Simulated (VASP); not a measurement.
Set up this calculation in VASP 6.6.1, as the native input.

```yaml
Task: single point
Functional: PBE-based screened hybrid with 30 % exact exchange
Potentials_or_basis: VASP PAW PBE potentials, release 64 (N, B)
Cutoff: 520 eV
k_mesh: 6 × 6 × 2
Occupations: fermi-dirac, width 0.05 eV
Spin: no spin polarisation
Dipole_correction: no
Grid_for_exact_exchange_PRECFOCK: Normal
Share_of_exact_exchange: 0.3
Further_INCAR_settings: ALGO = Normal; EDIFF = 1e-07; NBANDS = 16
Screening_parameter: 0.2 1/Å
```

Crystal: BN.

```
N B
1.0
     2.49824    0.00000    0.00000
    -1.24912    2.16354    0.00000
     0.00000    0.00000    6.63570
N B
2 2
Direct
  0.66667 0.33333 0.25000
  0.33333 0.66667 0.75000
  0.66667 0.33333 0.75000
  0.33333 0.66667 0.25000
```

The input as run:

POSCAR

```
BN
1.0
    2.4982400000      0.0000000000      0.0000000000
   -1.2491200000      2.1635393048      0.0000000000
    0.0000000000      0.0000000000      6.6357000000
N B
2 2
Direct
    0.6666666667      0.3333333333      0.2500000000
    0.3333333333      0.6666666667      0.7500000000
    0.6666666667      0.3333333333      0.7500000000
    0.3333333333      0.6666666667      0.2500000000
```

INCAR.step1

```
PREC = Accurate
ENCUT = 520
EDIFF = 1E-5
ISMEAR = -1
SIGMA = 0.05
LREAL = F
LASPH = T
NELM = 80
ALGO = Normal
ISIF = 2
LWAVE = T
LCHARG = F
GGA = PE
NBANDS = 16
```

INCAR.step2

```
PREC = Accurate
ENCUT = 520
EDIFF = 1E-7
ISMEAR = -1
SIGMA = 0.05
LREAL = F
LASPH = T
NELM = 80
ALGO = Normal
ISIF = 2
LWAVE = F
LCHARG = F
GGA = PE
LHFCALC = T
AEXX = 0.3
HFSCREEN = 0.2
PRECFOCK = Normal
ISTART = 1
NBANDS = 16
```

KPOINTS

```
regular mesh
0
Gamma
  6 6 2
```

Potentials or basis: VASP PAW PBE potentials, release 64 (N, B).

Command:

```sh
$ cat potpaw_PBE.64/N/POTCAR potpaw_PBE.64/B/POTCAR > POTCAR
$ cp INCAR.step1 INCAR
$ mpirun -np 1 vasp_std > vasp.out
$ cp INCAR.step2 INCAR
$ mpirun -np 1 vasp_std > vasp.out
```

Results of the run:

```
Pressure               : -0.7 GPa
Band gap on the k mesh : 5.90 eV (least direct gap 6.39 eV)
```

Caveat: the k points lie up to 0.48 Å⁻¹ apart; the PAW data sets were made with another functional, which shifts forces and pressure a little.

Run time: 3.8 min on 1 thread of Intel(R) Xeon(R) Platinum 8488C (Sapphire Rapids), on a shared host, peak memory 0.24 GiB.
